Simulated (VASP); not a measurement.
# GaN (GaN (110), 4 layers) in VASP: a series of runs, part 2 of 2

VASP 6.6.1. The steps go on from the part before.

## 3. Single point, PBE

INCAR reads:

```
SYSTEM = GaN
ALGO     = Normal         ! electronic algorithm
DIPOL    = 0.5 0.5 0.500
EDIFF    = 1E-6           ! SCF threshold, eV
ENCUT    = 520            ! plane-wave cutoff, eV
GGA      = PE             ! functional
IDIPOL   = 3            
ISIF     = 2              ! what is computed and relaxed
ISMEAR   = -1             ! smearing method
LASPH    = .TRUE.         ! aspherical terms in the spheres
LCHARG   = .FALSE.        ! write CHGCAR
LDIPOL   = .TRUE.       
LREAL    = .FALSE.        ! projectors in reciprocal space
LWAVE    = .FALSE.        ! write WAVECAR
NBANDS   = 46             ! bands
NELM     = 60             ! most SCF steps
PREC     = Accurate       ! precision mode
SIGMA    = 0.02           ! smearing width, eV
```

KPOINTS reads:

```
k-points
0
G
  8 6 1
  0 0 0
```

POSCAR reads:

```
GaN
1.0
    3.2162655415      0.0000000000      0.0000000000
    0.0000000000      4.5484863490      0.0000000000
    0.0000000000      0.0000000000     20.8244000000
Ga N
4 4
Direct
    0.0000000000      0.8750000000      0.3841647704
    0.5000000000      0.3750000000      0.4613882565
    0.0000000000      0.8750000000      0.5386117431
    0.5000000000      0.3750000000      0.6158352296
    0.5000000000      0.6250000000      0.3841647704
    0.0000000000      0.1250000000      0.4613882565
    0.5000000000      0.6250000000      0.5386117431
    0.0000000000      0.1250000000      0.6158352296
```

Potentials or basis: VASP PAW PBE potentials, release 64 (Ga_d, N).

Command:

```console
$ cat potpaw_PBE.64/Ga_d/POTCAR potpaw_PBE.64/N/POTCAR > POTCAR
$ mpirun -np 1 vasp_std > vasp.out
```

OUTCAR:

```text
SYSTEM = GaN
   EDIFF = 1E-6
   ENCUT = 520
   GGA = PE
   ISIF = 2
   ISMEAR = -1
   LASPH = .TRUE.
   LREAL = .FALSE.
   NELM = 60
   PREC = Accurate

 ion  position               nearest neighbor table
   1  0.000  0.875  0.384-   6 1.97   5 1.97   5 1.97
   2  0.500  0.375  0.461-   5 1.97   6 1.97   6 1.97   7 1.97
   3  0.000  0.875  0.539-   7 1.97   7 1.97   8 1.97   6 1.97
   4  0.500  0.375  0.616-   8 1.97   8 1.97   7 1.97
   5  0.500  0.625  0.384-   2 1.97   1 1.97   1 1.97
   6  0.000  0.125  0.461-   1 1.97   2 1.97   2 1.97   3 1.97
   7  0.500  0.625  0.539-   3 1.97   3 1.97   4 1.97   2 1.97
   8  0.000  0.125  0.616-   4 1.97   4 1.97   3 1.97

  LATTYP: Found a simple orthorhombic cell.
 ALAT       =     3.2162655415
 B/A-ratio  =     1.4142135624
 C/A-ratio  =     6.4747141464

  Lattice vectors:

 A1 = (   3.2162655415,   0.0000000000,   0.0000000000)
 A2 = (   0.0000000000,   4.5484863490,   0.0000000000)
 A3 = (   0.0000000000,   0.0000000000,  20.8244000000)

Analysis of symmetry for initial positions (statically):
=====================================================================
 Subroutine PRICEL returns:
 Original cell was already a primitive cell.

 Routine SETGRP: Setting up the symmetry group for a
 simple orthorhombic supercell.

 Subroutine GETGRP returns: Found  4 space group operations
 (whereof  2 operations were pure point group operations)
 out of a pool of  8 trial point group operations.

The static configuration has the point symmetry C_1h.
 The point group associated with its full space group is C_2v.

Analysis of symmetry for dynamics (positions and initial velocities):
=====================================================================
 Subroutine PRICEL returns:
 Original cell was already a primitive cell.

 Routine SETGRP: Setting up the symmetry group for a
 simple orthorhombic supercell.

 Subroutine GETGRP returns: Found  4 space group operations
 (whereof  2 operations were pure point group operations)
 out of a pool of  8 trial point group operations.

The dynamic configuration has the point symmetry C_1h.
 The point group associated with its full space group is C_2v.

 Subroutine INISYM returns: Found  4 space group operations
 (whereof  2 operations are pure point group operations),
 and found     1 'primitive' translations

----------------------------------------------------------------------------------------

                                     Primitive cell

  volume of cell :     304.6431

  direct lattice vectors                    reciprocal lattice vectors
     3.216265541  0.000000000  0.000000000     0.310919601  0.000000000  0.000000000
     0.000000000  4.548486349  0.000000000     0.000000000  0.219853359  0.000000000
     0.000000000  0.000000000 20.824400000     0.000000000  0.000000000  0.048020591

  length of vectors
     3.216265541  4.548486349 20.824400000     0.310919601  0.219853359  0.048020591

  position of ions in fractional coordinates (direct lattice)
     0.000000000  0.875000000  0.384164770
     0.500000000  0.375000000  0.461388257
     0.000000000  0.875000000  0.538611743
     0.500000000  0.375000000  0.615835230
     0.500000000  0.625000000  0.384164770
     0.000000000  0.125000000  0.461388257
     0.500000000  0.625000000  0.538611743
     0.000000000  0.125000000  0.615835230

[... 62 lines left out ...]
   dimension x,y,z NGX =    24 NGY =   36 NGZ =  160
   dimension x,y,z NGXF=    48 NGYF=   72 NGZF=  320
   ions per type =               4   4
   NGX,Y,Z   is equivalent  to a cutoff of  12.41, 13.16, 12.77 a.u.
   NGXF,Y,Z  is equivalent  to a cutoff of  24.81, 26.32, 25.55 a.u.
 SYSTEM =  GaN
   PREC   = accura    normal or accurate (medium, high low for compatibility)
   ISTART =      0    job   : 0-new  1-cont  2-samecut
   ICHARG =      2    charge: 1-file 2-atom 10-const
   ISPIN  =      1    spin polarized calculation?
   LNONCOLLINEAR =      F non collinear calculations
   LSORBIT =      F    spin-orbit coupling
   LASPH  =      T    aspherical Exc in radial PAW
   ENCUT  =  520.0 eV  38.22 Ry    6.18 a.u.   5.98  8.46 38.72*2*pi/ulx,y,z
   NELM   =     60;   NELMIN=  2; NELMDL= -5     # of ELM steps
   EDIFF  = 0.1E-05   stopping-criterion for ELM
   LREAL  =      F    real-space projection
   EDIFFG = 0.1E-04   stopping-criterion for IOM
   NSW    =      0    number of steps for IOM
   IBRION =     -1    ionic relax: 0-MD 1-quasi-New 2-CG
   NFREE  =      0    steps in history (QN), initial steepest desc. (CG)
   ISIF   =      2    stress and relaxation
   ISYM   =      2    0-nonsym 1-usesym 2-fastsym
   POTIM  = 0.5000    time-step for ionic-motion
   TEBEG  =    0.0;   TEEND  =   0.0 temperature during run
   PSTRESS=    0.0 pullay stress
   NELECT =      72.0000    total number of electrons
   NUPDOWN=      -1.0000    fix difference up-down
   EMIN   =  10.00;   EMAX   =-10.00  energy-range for DOS
   EFERMI =   0.00;   METHOD = LEGACY
   ISMEAR =    -1;   SIGMA  =   0.02  broadening in eV -4-tet -1-fermi 0-gaus
   EFERMI_NEDOS =   21; number of points for ismear=-14 and -15
   IALGO  =     38    algorithm
   IMIX   =      4    mixing-type and parameters
     AMIX     =   0.40;   BMIX     =  1.00
     AMIX_MAG =   1.60;   BMIX_MAG =  1.00
  volume/ion in A,a.u.               =      38.08       256.98
  Fermi-wavevector in a.u.,A,eV,Ry     =   1.012174  1.912732 13.939121  1.024496
  Thomas-Fermi vector in A             =   2.145268
   LORBIT       =      0    0 simple, 1 ext, 2 COOP (PROOUT), +10 PAW based schemes
   GGA     = PE    functional components
   LHFCALC =     F    Hartree Fock is set to
   AEXX    =    0.0000 exact exchange contribution
   IVDW    =     0    specifies the selected vdW correction
   LEPSILON=     F    determine dielectric tensor
   LRPA    =     F    only Hartree local field effects (RPA)
 non-spin polarized calculation
  energy-cutoff  :      520.00
  volume of cell :      304.64
 maximum number of plane-waves:      8268
 NGX is ok and might be reduce to    24
   NGX = 11   NGY = 17   NGZ = 77

 dipolmoment           0.000000      0.000000     -0.000000 electrons x Angstroem

 number of electron      72.0000041 magnetization

 dipolmoment           0.000000      0.000000      0.000000 electrons x Angstroem

 Free energy of the ion-electron system (eV)
  ---------------------------------------------------
  ext. energy  EPLUGINS =         0.00000000
  ---------------------------------------------------
  free energy    TOTEN  =       -44.63822181 eV

  energy without entropy =      -44.63822181  energy(sigma->0) =      -44.63822181

 E-fermi :  -1.6995     XC(G=0):  -4.3816

 val. band max:       -2.0678568756   @ k =   0.1250   0.3333   0.0000
 cond. band min:      -1.3822042098   @ k =   0.0000   0.0000   0.0000
 fundamental gap:      0.6856526658
 Fermi energy:        -1.6995163660

 k-point     1 :       0.0000    0.0000    0.0000
  band No.  band energies     occupation
      1     -17.6011      2.00000
      2     -17.1121      2.00000
      3     -16.5527      2.00000
      4     -16.5454      2.00000
      5     -15.8557      2.00000
      6     -15.8046      2.00000
[... 969 lines left out ...]
     45       6.3204      0.00000
     46       6.3204      0.00000

------------------------ aborting loop because EDIFF is reached ----------------------------------------

 vacuum level on the upper side and lower side of the slab       (xc-potential included)        -0.125        -0.125

  FORCE on cell =-STRESS in cart. coord.  units (eV):
  Direction    XX          YY          ZZ          XY          YZ          ZX
  --------------------------------------------------------------------------------------
  -------------------------------------------------------------------------------------
  Total       -3.2646188     -5.2607548     -1.5035453      0.0000000      0.0000000      0.0000000
  in kB      -17.1692675    -27.6673363     -7.9074380      0.0000000      0.0000000      0.0000000
  external PRESSURE =     -17.5813473 kB  Pullay stress =       0.0000000 kB

 VOLUME and BASIS-vectors are now :
 -----------------------------------------------------------------------------
  energy-cutoff  :      520.00
  volume of cell :      304.64
      direct lattice vectors                 reciprocal lattice vectors
     3.216265541  0.000000000  0.000000000     0.310919601  0.000000000  0.000000000
     0.000000000  4.548486349  0.000000000     0.000000000  0.219853359  0.000000000
     0.000000000  0.000000000 20.824400000     0.000000000  0.000000000  0.048020591

 POSITION                                       TOTAL-FORCE (eV/Angst)
 -----------------------------------------------------------------------------------
      0.00000      3.97993      8.00000         0.000000     -2.265405      1.406013
      1.60813      1.70568      9.60813         0.000000      0.170503     -0.523333
      0.00000      3.97993     11.21627         0.000000      0.170503      0.523333
      1.60813      1.70568     12.82440         0.000000     -2.265405     -1.406013
      1.60813      2.84280      8.00000         0.000000      1.412751     -0.702272
      0.00000      0.56856      9.60813         0.000000      0.682151     -0.689827
      1.60813      2.84280     11.21627         0.000000      0.682151      0.689827
      0.00000      0.56856     12.82440         0.000000      1.412751      0.702272
 -----------------------------------------------------------------------------------
    total drift:                                0.000000      0.000114      0.000018

  FREE ENERGIE OF THE ION-ELECTRON SYSTEM (eV)
  ---------------------------------------------------
  free  energy   TOTEN  =       -44.6382218130 eV

  energy  without entropy=      -44.6382218090  energy(sigma->0) =      -44.63822181

 vacuum level on the upper side and lower side of the slab         3.067         3.067
```

Run time: 3.4 min. Hardware: 1 thread of Intel Xeon 6975P-C (Granite Rapids), shared host; peak memory 0.46 GiB.

Results:

```
Free energy            : -44.6382 eV
Largest force          : 2.666 eV/Å
Band gap on the k mesh : 0.69 eV, indirect (least direct gap 0.70 eV)
```

Forces on the atoms (eV/Å):
```
Ga   0.000 -2.265  1.406
Ga   0.000  0.171 -0.523
Ga   0.000  0.171  0.523
Ga   0.000 -2.265 -1.406
N    0.000  1.413 -0.702
N    0.000  0.682 -0.690
N    0.000  0.682  0.690
N    0.000  1.413  0.702
```

## 4. Single point, PBE

INCAR reads:

```
PREC = Accurate
ENCUT = 520
EDIFF = 1E-7
ISMEAR = -1
SIGMA = 0.02
LREAL = F
LASPH = T
NELM = 100
ALGO = Normal
ISIF = 2
LWAVE = F
LCHARG = T
LDIPOL = T
IDIPOL = 3
DIPOL = 0.5 0.5 0.500
GGA = PE
LELF = T
LVHAR = T
LVACPOTAV = T
NBANDS = 46
```

KPOINTS reads:

```
regular mesh
0
Gamma
  8 6 1
```

POSCAR reads:

```
GaN
1.0
    3.2162655415      0.0000000000      0.0000000000
    0.0000000000      4.5484863490      0.0000000000
    0.0000000000      0.0000000000     20.8244000000
Ga N
4 4
Direct
    0.0000000000      0.8388526435      0.3947853168
    0.5000000000      0.3829061591      0.4578318805
    0.0000000000      0.8829059907      0.5421681966
    0.5000000000      0.3388527974      0.6052146868
    0.5000000000      0.6389935216      0.3826537990
    0.0000000000      0.1392475027      0.4609881114
    0.5000000000      0.6392475581      0.5390118535
    0.0000000000      0.1389938268      0.6173461546
```

Command:

```console
$ cat potpaw_PBE.64/Ga_d/POTCAR potpaw_PBE.64/N/POTCAR > POTCAR
$ mpirun -np 1 vasp_std > vasp.out
```

Run time: 3.3 min. Hardware: 1 thread of Intel Xeon 6975P-C (Granite Rapids), shared host; peak memory 0.49 GiB.

The run converged. Its results:

| Quantity | Value |
| --- | --- |
| Free energy | -45.5489 eV |
| Largest force | 0.025 eV/Å |
| Band gap on the k mesh | 1.53 eV, indirect (least direct gap 1.71 eV) |

Forces in eV/Å, atoms in the order of the input:
```
Ga   0.000 -0.022 -0.012
Ga   0.000 -0.004 -0.006
Ga   0.000 -0.004  0.006
Ga   0.000 -0.022  0.012
N    0.000  0.020 -0.003
N    0.000  0.006 -0.006
N    0.000  0.006  0.006
N    0.000  0.020  0.003
```

Levels at points of the mesh, in eV from the valence-band top:
```tsv
k point	band 32	band 33	band 34	band 35	band 36	band 37	band 38	band 39	band 40	band 41
(0.00, 0.00, 0.00)	-1.68	-0.60	-0.35	-0.23	-0.18	1.53	3.04	3.88	4.70	5.60
(0.50, 0.00, 0.00)	-2.43	-1.83	-1.83	-0.33	-0.33	3.02	3.02	4.71	4.71	6.16
(0.00, 0.50, 0.00)	-1.21	-1.11	-1.11	-0.24	-0.24	3.40	3.40	4.72	4.72	5.17
(0.50, 0.50, 0.00)	-2.60	-1.43	-1.43	-0.36	-0.36	3.34	3.34	5.87	5.87	6.58
```

## 5. Single point, PBE

INCAR reads:

```
ALGO = Normal
EDIFF = 1E-6
ENCUT = 520
GGA = PE
ISIF = 2
ISMEAR = -1
LASPH = T
LCHARG = F
LREAL = F
LWAVE = F
NBANDS = 46
NELM = 100
PREC = Accurate
SIGMA = 0.02
```

KPOINTS reads:

```
k-points
0
Gamma
  8 6 1
```

POSCAR is that of step 4.

Command:

```console
$ cat potpaw_PBE.64/Ga_d/POTCAR potpaw_PBE.64/N/POTCAR > POTCAR
$ mpirun -np 1 vasp_std > vasp.out
```

Wall time 3.4 min (1 thread of Intel Xeon 6975P-C (Granite Rapids), shared host); peak memory 0.46 GiB.

Results (log left out):

| Property | Result |
| --- | --- |
| Free energy | -45.5489 eV |
| Largest force | 0.025 eV/Å |
| Band gap on the k mesh | 1.53 eV, indirect (least direct gap 1.71 eV) |

Forces on the atoms (eV/Å):
```
Ga   0.000 -0.022 -0.012
Ga   0.000 -0.004 -0.006
Ga   0.000 -0.004  0.006
Ga   0.000 -0.022  0.012
N    0.000  0.020 -0.003
N    0.000  0.006 -0.006
N    0.000  0.006  0.006
N    0.000  0.020  0.003
```

Levels at points of the mesh, in eV from the valence-band top:
```csv
k point,band 33,band 34,band 35,band 36,band 37,band 38,band 39,band 40
"(0.00, 0.00, 0.00)",-0.60,-0.35,-0.23,-0.18,1.53,3.04,3.88,4.70
"(0.50, 0.00, 0.00)",-1.83,-1.83,-0.33,-0.33,3.02,3.02,4.71,4.71
"(0.00, 0.50, 0.00)",-1.11,-1.11,-0.24,-0.24,3.40,3.40,4.72,4.72
"(0.50, 0.50, 0.00)",-1.43,-1.43,-0.36,-0.36,3.34,3.34,5.87,5.87
```
